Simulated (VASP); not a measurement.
Here is a VASP 6.6.1 calculation.

Contents of INCAR:

```
SYSTEM = InP
  PREC = Accurate
  ENCUT = 500
  EDIFF = 1E-6
  ISMEAR = 0
  SIGMA = 0.01
  LREAL = .FALSE.
  LASPH = .TRUE.
  NELM = 120
  ALGO = Normal
  ISIF = 2
  LWAVE = .FALSE.
  LCHARG = .TRUE.
  LELF = .TRUE.
  LVHAR = .TRUE.
  NBANDS = 16
  GGA_COMPAT = .FALSE.
```

KPOINTS

```
regular mesh
0
G
  8 8 8
  0 0 0
```

Contents of POSCAR:

```
InP
1.0
    0.0000000000      2.9136593883      2.9282276853
    2.9136593883      0.0000000000      2.9282276853
    2.9136593883      2.9136593883      0.0000000000
In P
1 1
Direct
    0.0000000000      0.0000000000      0.0000000000
    0.7500000000      0.7500000000      0.7500000000
```

Potentials or basis: VASP PAW LDA potentials, release 64 (In_d, P).

Command:

```bash
$ cat potpaw_LDA.64/In_d/POTCAR potpaw_LDA.64/P/POTCAR > POTCAR
$ mpirun -np 1 vasp_std > vasp.out
```

Task: Estimate the pressure.

Result: -0.4 GPa.

Task: What does it give for the band gap on the k mesh?

Result: 0.57 eV.

Stress tensor (GPa, compression positive):
```
-0.28  0.00  0.00
 0.00 -0.28  0.00
 0.00  0.00 -0.51
```

Caveat: the cell differs from its parent crystal (z stretched by +0.5 %, x and y held); semilocal functionals underestimate gaps, and a narrow one can read as zero; spin-orbit coupling is left out, which moves the levels of the heavy elements.

The LDA single point behind this (2 atoms in its input) took 41 s of wall time on one MPI rank of Intel Xeon Platinum 8259CL (Skylake/Cascade Lake). The host was shared, so the time is rough.
